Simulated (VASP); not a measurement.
# Sb (Fm-3m) in VASP: a series of runs, part 2 of 2

VASP 6.6.1.

### Step 5. Relaxation of cell and atoms, PBEsol, target pressure 21 GPa, at which the enthalpy is minimised

This run uses another cell than the first one, of 21.48 Å³/atom.

File INCAR:

```
SYSTEM = Sb
  PREC = Accurate
  ENCUT = 500
  EDIFF = 1E-7
  ISMEAR = -1
  SIGMA = 0.08
  LREAL = .False.
  LASPH = .True.
  NELM = 120
  ALGO = Normal
  ISIF = 3
  LWAVE = .False.
  LCHARG = .False.
  GGA = PS
  IBRION = 2
  NSW = 32
  EDIFFG = -0.005
  PSTRESS = 210.0
  GGA_COMPAT = .False.
  NELMIN = 4
```

File KPOINTS:

```
regular mesh
0
Gamma
  15 15 15
  0 0 0
```

File POSCAR:

```
Sb
1.0
    0.0000000000      2.2064083907      2.2064083907
    2.2064083907      0.0000000000      2.2064083907
    2.2064083907      2.2064083907      0.0000000000
Sb
1
Direct
    0.0000000000      0.0000000000      0.0000000000
```

The run is started by

```console
$ cat potpaw_PBE.64/Sb/POTCAR > POTCAR
$ mpirun -np 1 vasp_std > vasp.out
```

Run time: 18 s. Hardware: 1 thread of Intel Xeon (Emerald Rapids), shared host; peak memory 0.15 GiB.

Results (log left out):

| Quantity | Value |
| --- | --- |
| Free energy | -4.0529 eV |
| Relaxed volume | 21.52 Å³/atom |
| Relaxed cell | a = 3.122 Å, b = 3.122 Å, c = 3.122 Å, α = 60.00°, β = 60.00°, γ = 60.00° |
| Space group after relaxing (to 0.1 Å) | Fm-3m (No. 225) |
| Energy change on relaxing (the run minimises the enthalpy) | -5.3 meV/atom |
| Ionic steps | 3 |
| Pressure after relaxing | 21.0 GPa |
| Band gap on the k mesh | zero (an odd number of electrons rules out a gap without spin polarisation) |

Step by step:
```csv
step,energy change (eV),largest force (eV/Å),pressure (GPa),volume (Å³)
1,0.0000,0.0000,21.30,21.48
2,-0.0163,0.0000,20.40,21.61
3,-0.0053,0.0000,21.01,21.52
```

Final structure:
```
Sb
1.0
     0.00000    2.20778    2.20778
     2.20778    0.00000    2.20778
     2.20778    2.20778    0.00000
Sb
1
Direct
  0.00000 0.00000 0.00000
```

Levels at points of the mesh, in eV from the Fermi level:
```tsv
k point	band 1	band 2	band 3	band 4	band 5	band 6
(0.00, 0.00, 0.00)	-14.98	7.07	7.07	7.07	10.09	10.74
```

Caveat: the cell is relaxed towards a set pressure, so the run minimises the enthalpy, not the energy; the PAW data sets were made with another functional, which shifts forces and pressure a little; spin-orbit coupling is left out, which moves the levels of the heavy elements; an odd number of electrons without spin polarisation forces a metal; a magnetic or distorted state may lie lower.

### Step 6. Single point, PBEsol

This run uses another cell than the first one, of 26.17 Å³/atom.

File INCAR:

```
PREC = Accurate
ENCUT = 500
EDIFF = 1E-6
ISMEAR = -1
SIGMA = 0.08
LREAL = F
LASPH = T
NELM = 120
ALGO = Normal
ISIF = 2
LWAVE = F
LCHARG = T
GGA = PS
LELF = T
LVHAR = T
NBANDS = 8
GGA_COMPAT = F
```

File KPOINTS:

```
Automatic mesh
0
Gamma
  14 14 14
```

File POSCAR:

```
Sb
1.0
    0.0000000000      2.3565063294      2.3565063294
    2.3565063294      0.0000000000      2.3565063294
    2.3565063294      2.3565063294      0.0000000000
Sb
1
Direct
    0.0000000000      0.0000000000      0.0000000000
```

Potentials or basis: VASP PAW PBE potentials, release 64 (Sb).

The run is started by

```console
$ cat potpaw_PBE.64/Sb/POTCAR > POTCAR
$ mpirun -np 1 vasp_std > vasp.out
```

OUTCAR:

```text
PREC = Accurate
   ENCUT = 500
   EDIFF = 1E-6
   ISMEAR = -1
   LREAL = F
   LASPH = T
   NELM = 120
   ISIF = 2
   GGA = PS

 ion  position               nearest neighbor table
   1  0.000  0.000  0.000-

  LATTYP: Found a face centered cubic cell.
 ALAT       =     4.7130126588

  Lattice vectors:

 A1 = (   0.0000000000,   2.3565063294,   2.3565063294)
 A2 = (   2.3565063294,   0.0000000000,   2.3565063294)
 A3 = (   2.3565063294,   2.3565063294,   0.0000000000)

Analysis of symmetry for initial positions (statically):
=====================================================================
 Subroutine PRICEL returns:
 Original cell was already a primitive cell.

 Routine SETGRP: Setting up the symmetry group for a
 face centered cubic supercell.

 Subroutine GETGRP returns: Found 48 space group operations
 (whereof 48 operations were pure point group operations)
 out of a pool of 48 trial point group operations.

The static configuration has the point symmetry O_h .

Analysis of symmetry for dynamics (positions and initial velocities):
=====================================================================
 Subroutine PRICEL returns:
 Original cell was already a primitive cell.

 Routine SETGRP: Setting up the symmetry group for a
 face centered cubic supercell.

 Subroutine GETGRP returns: Found 48 space group operations
 (whereof 48 operations were pure point group operations)
 out of a pool of 48 trial point group operations.

The dynamic configuration has the point symmetry O_h .

 Subroutine INISYM returns: Found 48 space group operations
 (whereof 48 operations are pure point group operations),
 and found     1 'primitive' translations

----------------------------------------------------------------------------------------

                                     Primitive cell

  volume of cell :      26.1719

  direct lattice vectors                    reciprocal lattice vectors
     0.000000000  2.356506329  2.356506329    -0.212178509  0.212178509  0.212178509
     2.356506329  0.000000000  2.356506329     0.212178509 -0.212178509  0.212178509
     2.356506329  2.356506329  0.000000000     0.212178509  0.212178509 -0.212178509

  length of vectors
     3.332603211  3.332603211  3.332603211     0.367503958  0.367503958  0.367503958

  position of ions in fractional coordinates (direct lattice)
     0.000000000  0.000000000  0.000000000

  ion indices of the primitive-cell ions
   primitive index   ion index
                 1           1

----------------------------------------------------------------------------------------

 KPOINTS: Automatic mesh

Automatic generation of k-mesh.
 Grid dimensions read from file:
 generate k-points for:   14   14   14

 Generating k-lattice:

  Cartesian coordinates                     Fractional coordinates (reciprocal lattice)
    -0.015155608  0.015155608  0.015155608     0.071428571  0.000000000  0.000000000
     0.015155608 -0.015155608  0.015155608     0.000000000  0.071428571  0.000000000
     0.015155608  0.015155608 -0.015155608     0.000000000  0.000000000  0.071428571

  Length of vectors
     0.026250283  0.026250283  0.026250283

  Shift w.r.t. Gamma in fractional coordinates (k-lattice)
     0.000000000  0.000000000  0.000000000

 Subroutine IBZKPT returns following result:
 ===========================================

 Found    104 irreducible k-points:

 Following reciprocal coordinates:
            Coordinates               Weight
  0.000000  0.000000  0.000000      1.000000
  0.071429  0.000000  0.000000      8.000000
  0.142857  0.000000  0.000000      8.000000
  0.214286  0.000000  0.000000      8.000000
  0.285714  0.000000  0.000000      8.000000
  0.357143  0.000000  0.000000      8.000000
[... 16 lines left out ...]
  0.214286  0.142857  0.000000     24.000000
  0.285714  0.142857  0.000000     24.000000
 [... further k-points ...]
   k-points           NKPTS =    104   k-points in BZ     NKDIM =    104   number of bands    NBANDS=      8
   number of dos      NEDOS =    301   number of ions     NIONS =      1
   total plane-waves  NPLWV =  13824
   dimension x,y,z NGX =    24 NGY =   24 NGZ =   24
   dimension x,y,z NGXF=    48 NGYF=   48 NGZF=   48
   ions per type =               1
   NGX,Y,Z   is equivalent  to a cutoff of  11.97, 11.97, 11.97 a.u.
   NGXF,Y,Z  is equivalent  to a cutoff of  23.94, 23.94, 23.94 a.u.
 SYSTEM =  unknown system
   PREC   = accura    normal or accurate (medium, high low for compatibility)
   ISTART =      0    job   : 0-new  1-cont  2-samecut
   ICHARG =      2    charge: 1-file 2-atom 10-const
   ISPIN  =      1    spin polarized calculation?
   LNONCOLLINEAR =      F non collinear calculations
   LSORBIT =      F    spin-orbit coupling
   LASPH  =      T    aspherical Exc in radial PAW
   ENCUT  =  500.0 eV  36.75 Ry    6.06 a.u.   6.08  6.08  6.08*2*pi/ulx,y,z
   NELM   =    120;   NELMIN=  2; NELMDL= -5     # of ELM steps
   EDIFF  = 0.1E-05   stopping-criterion for ELM
   LREAL  =      F    real-space projection
   EDIFFG = 0.1E-04   stopping-criterion for IOM
   NSW    =      0    number of steps for IOM
   IBRION =     -1    ionic relax: 0-MD 1-quasi-New 2-CG
   NFREE  =      0    steps in history (QN), initial steepest desc. (CG)
   ISIF   =      2    stress and relaxation
   ISYM   =      2    0-nonsym 1-usesym 2-fastsym
   POTIM  = 0.5000    time-step for ionic-motion
   TEBEG  =    0.0;   TEEND  =   0.0 temperature during run
   PSTRESS=    0.0 pullay stress
   NELECT =       5.0000    total number of electrons
   NUPDOWN=      -1.0000    fix difference up-down
   EMIN   =  10.00;   EMAX   =-10.00  energy-range for DOS
   EFERMI =   0.00;   METHOD = LEGACY
   ISMEAR =    -1;   SIGMA  =   0.08  broadening in eV -4-tet -1-fermi 0-gaus
   EFERMI_NEDOS =   21; number of points for ismear=-14 and -15
   IALGO  =     38    algorithm
   IMIX   =      4    mixing-type and parameters
     AMIX     =   0.40;   BMIX     =  1.00
     AMIX_MAG =   1.60;   BMIX_MAG =  1.00
  volume/ion in A,a.u.               =      26.17       176.62
  Fermi-wavevector in a.u.,A,eV,Ry     =   0.942872  1.781770 12.095691  0.889008
  Thomas-Fermi vector in A             =   2.070524
   LORBIT       =      0    0 simple, 1 ext, 2 COOP (PROOUT), +10 PAW based schemes
   GGA     = PS    functional components
   LHFCALC =     F    Hartree Fock is set to
   AEXX    =    0.0000 exact exchange contribution
   IVDW    =     0    specifies the selected vdW correction
   LEPSILON=     F    determine dielectric tensor
   LRPA    =     F    only Hartree local field effects (RPA)
 non-spin polarized calculation
  energy-cutoff  :      500.00
  volume of cell :       26.17
 maximum number of plane-waves:       676
   NGX = 13   NGY = 13   NGZ = 13

 number of electron       5.0000001 magnetization

 Free energy of the ion-electron system (eV)
  ---------------------------------------------------
  ext. energy  EPLUGINS =         0.00000000
  ---------------------------------------------------
  free energy    TOTEN  =        -4.29955122 eV

  energy without entropy =       -4.28133149  energy(sigma->0) =       -4.29044135

 E-fermi :   8.7905     XC(G=0): -10.4576

 val. band max:        8.7800568513   @ k =  -0.4286   0.3571   0.1429
 cond. band min:       8.7960186922   @ k =  -0.4286   0.4286   0.0714
 fundamental gap:      0.0159618408
 Fermi energy:         8.7904548307

 k-point     1 :       0.0000    0.0000    0.0000
  band No.  band energies     occupation
      1      -4.4129      2.00000
      2      14.2769      0.00000
      3      14.2769      0.00000
      4      14.2769      0.00000
      5      18.8364      0.00000
      6      18.8364      0.00000
      7      18.8364      0.00000
      8      19.0026      0.00000
[... 243 lines left out ...]
 k-point    24 :       0.2857    0.1429    0.0000
  band No.  band energies     occupation
      1      -2.9051      2.00000
      2       8.5022      1.94700
      3      11.6410      0.00000
      4      11.9896      0.00000
      5      16.0618      0.00000
      6      17.6923      0.00000
      7      21.0185      0.00000
      8      21.3749      0.00000

 [... further k-points ...]

------------------------ aborting loop because EDIFF is reached ----------------------------------------

  FORCE on cell =-STRESS in cart. coord.  units (eV):
  Direction    XX          YY          ZZ          XY          YZ          ZX
  --------------------------------------------------------------------------------------
  -------------------------------------------------------------------------------------
  Total       -0.0027258     -0.0027258     -0.0027258      0.0000000     -0.0000000      0.0000000
  in kB       -0.1668667     -0.1668667     -0.1668667      0.0000000     -0.0000000      0.0000000
  external PRESSURE =      -0.1668667 kB  Pullay stress =       0.0000000 kB

 VOLUME and BASIS-vectors are now :
 -----------------------------------------------------------------------------
  energy-cutoff  :      500.00
  volume of cell :       26.17
      direct lattice vectors                 reciprocal lattice vectors
     0.000000000  2.356506329  2.356506329    -0.212178509  0.212178509  0.212178509
     2.356506329  0.000000000  2.356506329     0.212178509 -0.212178509  0.212178509
     2.356506329  2.356506329  0.000000000     0.212178509  0.212178509 -0.212178509

 POSITION                                       TOTAL-FORCE (eV/Angst)
 -----------------------------------------------------------------------------------
      0.00000      0.00000      0.00000        -0.000000      0.000000      0.000000
 -----------------------------------------------------------------------------------
    total drift:                                0.000000     -0.000000     -0.000000

  FREE ENERGIE OF THE ION-ELECTRON SYSTEM (eV)
  ---------------------------------------------------
  free  energy   TOTEN  =        -4.2995512151 eV

  energy  without entropy=       -4.2813314868  energy(sigma->0) =       -4.29044135
```

OSZICAR:

```text
N       E                     dE             d eps       ncg     rms          rms(c)
DAV:   1     0.351279145539E+01    0.35128E+01   -0.16093E+03  1688   0.391E+02
DAV:   2    -0.422440070945E+01   -0.77372E+01   -0.75110E+01  2360   0.503E+01
DAV:   3    -0.430686289950E+01   -0.82462E-01   -0.81583E-01  2072   0.571E+00
DAV:   4    -0.430705936918E+01   -0.19647E-03   -0.19643E-03  2632   0.338E-01
DAV:   5    -0.430705962969E+01   -0.26051E-06   -0.26035E-06  2136   0.803E-03    0.172E+00
DAV:   6    -0.430222848655E+01    0.48311E-02   -0.21384E-03  2032   0.218E-01    0.981E-01
DAV:   7    -0.429955801382E+01    0.26705E-02   -0.43016E-03  1880   0.309E-01    0.407E-02
DAV:   8    -0.429955124906E+01    0.67648E-05   -0.41818E-05  2264   0.521E-02    0.701E-03
DAV:   9    -0.429955121508E+01    0.33987E-07   -0.42284E-07  2352   0.504E-03
   1 F= -.42995512E+01 E0= -.42904414E+01  d E =-.182197E-01
```

Run time: 9.5 s. Hardware: 1 thread of Intel Xeon 8481C, shared host; peak memory 0.15 GiB.

Results:

| Item | Value |
| --- | --- |
| Free energy | -4.2996 eV |
| Pressure | 0.0 GPa |
| Band gap on the k mesh | zero (an odd number of electrons rules out a gap without spin polarisation) |

Levels at points of the mesh, in eV from the Fermi level:
| k point | band 1 | band 2 | band 3 | band 4 | band 5 | band 6 | band 7 |
| --- | --- | --- | --- | --- | --- | --- | --- |
| (0.00, 0.00, 0.00) | -13.20 | 5.49 | 5.49 | 5.49 | 10.05 | 10.05 | 10.05 |
| (0.50, 0.00, 0.00) | -9.29 | -6.05 | 3.73 | 3.73 | 8.33 | 9.15 | 9.15 |
| (0.50, 0.50, 0.00) | -7.58 | -5.12 | 0.34 | 0.34 | 4.11 | 4.57 | 17.79 |

Caveat: the PAW data sets were made with another functional, which shifts forces and pressure a little; spin-orbit coupling is left out, which moves the levels of the heavy elements; an odd number of electrons without spin polarisation forces a metal; a magnetic or distorted state may lie lower.

### Step 7. Overview

| task | cell | k mesh | gap on the mesh (eV) | pressure (GPa) |
| --- | --- | --- | --- | --- |
| single point | a = 3.123 Å, angles 60.0°, 1 atom | 15 × 15 × 15 | none | 20.9 |
| single point | a = 3.120 Å, angles 60.0°, 1 atom | 15 × 15 × 15 | none | 21.3 |
| relaxation of cell and atoms | relaxed to 21 GPa from a = 3.123 Å, angles 60.0°, 1 atom | 15 × 15 × 15 | none | 21.0 |
| relaxation of cell and atoms | relaxed to 21 GPa from a = 3.120 Å, angles 60.0°, 1 atom | 15 × 15 × 15 | none | 21.0 |
| single point | a = 3.333 Å, angles 60.0°, 1 atom | 14 × 14 × 14 | none | 0.0 |

Alike in all rows: level PBEsol; potentials or basis VASP PAW PBE potentials, release 64 (Sb); no spin polarisation; cutoff (eV) 500; smearing fermi-dirac 0.08 eV.

Caveats: the PAW data sets were made with another functional, which shifts forces and pressure a little; spin-orbit coupling is left out, which moves the levels of the heavy elements; an odd number of electrons without spin polarisation forces a metal; a magnetic or distorted state may lie lower; the cell stands under pressure (at least some runs); the cell is relaxed towards a set pressure, so the run minimises the enthalpy, not the energy (at least some runs).

Total energies depend on the potentials used, so only differences within one code and one set of settings carry meaning.

The gap in the log of VASP goes by the Fermi energy; the results here count the filled bands.